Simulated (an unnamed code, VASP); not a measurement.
**Two plane-wave programs on K2NaSb6Mo**

```
CELL_PARAMETERS angstrom
0.00000 5.01180 5.01180
5.01180 0.00000 5.01180
5.01180 5.01180 0.00000
ATOMIC_POSITIONS crystal
K 0.25000 0.25000 0.25000
K 0.75000 0.75000 0.75000
Na 0.50000 0.50000 0.50000
Sb 0.76000 0.24000 0.24000
Sb 0.24000 0.76000 0.24000
Sb 0.24000 0.76000 0.76000
Sb 0.76000 0.24000 0.76000
Sb 0.24000 0.24000 0.76000
Sb 0.76000 0.76000 0.24000
Mo 0.00000 0.00000 0.00000
```

Alike in both runs: task single point; functional PBE; k mesh 3 × 3 × 3; no spin polarisation.

|  | VASP | unnamed code |
| --- | --- | --- |
| version | VASP 6.6.1 | unnamed code |
| potentials or method | VASP PAW PBE potentials, release 64 (K_sv, Na_pv, Sb, Mo_sv) | PAW plane waves |
| plane-wave cutoff (eV) | 500 | 420 |
| occupations | fermi-dirac, width 0.1 eV | fermi-dirac |
| valence electrons in the cell | 69 | 131 |

The unnamed code gave:

- gap on the k mesh at the Fermi level (eV): none
- pressure (GPa): 20.4
- rms of the force components (eV/Å): 1.363

Which values does VASP return?

gap on the k mesh at the Fermi level (eV): none; pressure (GPa): 20.3; rms of the force components (eV/Å): 1.349.

Atom by atom the forces differ by 0.014 eV/Å (rms over components). A gap of «none» marks a metal or a gap that the smearing closes. VASP's potentials hold 69 valence electrons a cell and the unnamed code's 131, so a difference there can come from the potentials and not from the codes.

The k mesh is coarse, so the values compare programs but aren't converged. Neither program's run includes spin-orbit coupling.

Time and hardware:

- unnamed code: 5.4 s of wall time on 1 thread of an Intel Xeon Platinum 8488C (Sapphire Rapids), started by `dft run input.yaml --threads 1 --pin off --max-ram 2560MiB --backend cpu --events-out ev --progress --plain --runs-dir out`.

Each run was timed once on a shared host, so it is rough. A time includes anything else that the run computed. The unnamed code was a development build. These times show the scale of the cost.
